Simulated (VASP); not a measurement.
# SnTe: single point with LDA

Crystal: SnTe.

```
Sn Te
1.0
     0.00000    3.08653    3.08653
     3.08653    0.00000    3.08653
     3.08653    3.08653    0.00000
Sn Te
1 1
Direct
  0.00000 0.00000 0.00000
  0.50000 0.50000 0.50000
```

```yaml
Program: VASP 6.6.1
Task: single point
Functional: LDA
Potentials_or_basis: VASP PAW LDA potentials, release 64 (Sn_d, Te)
Cutoff: 500 eV
k_mesh: 6 × 6 × 6
Occupations: gaussian, width 0.01 eV
Spin: no spin polarisation
```

```yaml
Pressure: 1.7 GPa
Band_gap_on_the_k_mesh: 0.30 eV
```

Levels at points of the mesh, in eV from the valence-band top:
| k point | band 6 | band 7 | band 8 | band 9 | band 10 | band 11 | band 12 | band 13 | band 14 | band 15 |
| --- | --- | --- | --- | --- | --- | --- | --- | --- | --- | --- |
| (0.00, 0.00, 0.00) | -13.20 | -4.45 | -2.20 | -2.20 | -2.20 | 3.50 | 3.50 | 3.50 | 4.76 | 4.76 |
| (0.50, 0.00, 0.00) | -11.76 | -8.64 | -1.83 | -1.83 | 0.00 | 0.30 | 0.32 | 0.32 | 7.98 | 8.99 |
| (0.50, 0.50, 0.00) | -11.39 | -6.52 | -5.93 | -3.95 | -3.95 | 2.02 | 5.25 | 5.25 | 6.87 | 9.29 |

It took 9 s on 1 thread of AMD EPYC 7R13 Processor (Zen 3) (shared host), peak memory 0.13 GiB.

Caveat: semilocal functionals underestimate gaps, and a narrow one can read as zero; spin-orbit coupling is left out, which moves the levels of the heavy elements. A k mesh can miss the band edges.
